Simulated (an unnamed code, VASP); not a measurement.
**Mo3Se4: VASP beside the unnamed code**

Contents of POSCAR:

```
Mo3Se4
1.0
    4.8574791100      2.8044668700      3.7669052900
   -4.8574791100      2.8044668700      3.7669052900
    0.0000000000     -5.6089337400      3.7669052900
Mo Se
6 8
Direct
    0.2324911300      0.4126645800      0.5471173900
    0.5471173900      0.2324911300      0.4126645800
    0.4126645800      0.5471173900      0.2324911300
    0.7675088700      0.5873354200      0.4528826100
    0.4528826100      0.7675088700      0.5873354200
    0.5873354200      0.4528826100      0.7675088700
    0.3866329700      0.1255183700      0.7384819500
    0.7384819500      0.3866329700      0.1255183700
    0.1255183700      0.7384819500      0.3866329700
    0.6133670300      0.8744816300      0.2615180500
    0.2615180500      0.6133670300      0.8744816300
    0.8744816300      0.2615180500      0.6133670300
    0.2182607300      0.2182607300      0.2182607300
    0.7817392700      0.7817392700      0.7817392700
```

Contents of INCAR.step1:

```
ALGO = Normal
EDIFF = 1E-4
ENCUT = 520
GGA = PE
ISMEAR = -1
LASPH = T
LCHARG = F
LREAL = F
LWAVE = T
NBANDS = 79
NELM = 100
PREC = Accurate
SIGMA = 0.1
```

INCAR.step2

```
ALGO = Normal
EDIFF = 1E-6
ENCUT = 520
ISIF = 2
ISMEAR = -1
ISTART = 1
LASPH = T
LCHARG = T
LELF = T
LMIXTAU = T
LREAL = F
LVHAR = T
LWAVE = F
METAGGA = R2SCAN
NBANDS = 79
NELM = 100
PREC = Accurate
SIGMA = 0.1
```

The input KPOINTS:

```
k-points
0
Gamma
  5 5 5
```

Input for the unnamed code:

```yaml
crystal:
  lattice:
    - [4.85747911, 2.80446687, 3.76690529]
    - [-4.85747911, 2.80446687, 3.76690529]
    - [0.0, -5.60893374, 3.76690529]
  atoms:
    - { symbol: Mo, position: [0.23249113, 0.41266458, 0.54711739] }
    - { symbol: Mo, position: [0.54711739, 0.23249113, 0.41266458] }
    - { symbol: Mo, position: [0.41266458, 0.54711739, 0.23249113] }
    - { symbol: Mo, position: [0.76750887, 0.58733542, 0.45288261] }
    - { symbol: Mo, position: [0.45288261, 0.76750887, 0.58733542] }
    - { symbol: Mo, position: [0.58733542, 0.45288261, 0.76750887] }
    - { symbol: Se, position: [0.38663297, 0.12551837, 0.73848195] }
    - { symbol: Se, position: [0.73848195, 0.38663297, 0.12551837] }
    - { symbol: Se, position: [0.12551837, 0.73848195, 0.38663297] }
    - { symbol: Se, position: [0.61336703, 0.87448163, 0.26151805] }
    - { symbol: Se, position: [0.26151805, 0.61336703, 0.87448163] }
    - { symbol: Se, position: [0.87448163, 0.26151805, 0.61336703] }
    - { symbol: Se, position: [0.21826073, 0.21826073, 0.21826073] }
    - { symbol: Se, position: [0.78173927, 0.78173927, 0.78173927] }
  symmetry: { tolerance: 0.0003 }
hamiltonian:
  xc: r2scan
  pseudopotentials: { kind: paw, paw: { folder: soft_1 } }
basis:
  ecutwfc: 500
magnetization:
  spin_polarized: false
scf:
  occupations: { method: fermi_dirac, width: 0.1 }
kpoints:
  mp_grid: { grid: [5, 5, 5], shift: [0, 0, 0] }
  band_path:
    path:
      - [0.0, 0.0, 0.0]
      - [0.5, 0.0, 0.0]
      - [0.5, -0.5, 0.5]
      - [0.46735565, -0.53264435, 0.46735565]
      - [0.46735565, 0.46735565, 0.46735565]
      - [0.0, 0.0, 0.0]
      - [0.5, -0.5, 0.0]
    npoints: 18
output:
  forces: true
  stress: true
  eigenvalues: true
  bader: true
  populations: true
  elf: true
  write_potential: true
  write_density: true
  volumetric_format: npy
  dos:
    e_range: [-12, 8]
    de: 0.05
    projected: { site_lists: { Mo: [Mo], Se: [Se] } }
```

Alike in both runs: task single point; functional r2SCAN; k mesh 5 × 5 × 5; occupations fermi-dirac, width 0.1 eV; no spin polarisation.

|  | VASP | unnamed code |
| --- | --- | --- |
| version | VASP 6.6.1 | unnamed code |
| potentials or method | VASP PAW PBE potentials, release 64 (Mo_sv, Se), cutoff 520 eV | PAW plane waves |
| valence electrons in the cell | 132 | 212 |

VASP gave:

* pressure (GPa): 0.4
* rms of the force components (eV/Å): 0.021

Q: What did the unnamed code give for the same quantities?

A: Pressure (GPa): 0.0; rms of the force components (eV/Å): 0.006.

VASP's potentials were made for PBE, not for r2SCAN. Atom by atom the forces differ by 0.026 eV/Å (rms over components). VASP's potentials hold 132 valence electrons a cell and the unnamed code's 212, so a difference there can come from the potentials and not from the codes.

Cost of the runs:

|  | VASP | unnamed code |
| --- | --- | --- |
| wall time | not given | 48 s |
| run on | 1 core | 4 threads |
| processor | virtual AMD Turin | AMD EPYC 9R45 (Zen 5) |
| launch command | `mpirun -np 1 vasp_std > vasp.out` | `dft run input.yaml --threads 4 --pin off --max-ram 10240MiB --backend cpu --events-out ev --progress --plain --runs-dir out` |

Each run was timed once on a shared host, so it is rough. A time includes anything else that the run computed. The unnamed code was a development build. These times show the scale of the cost.
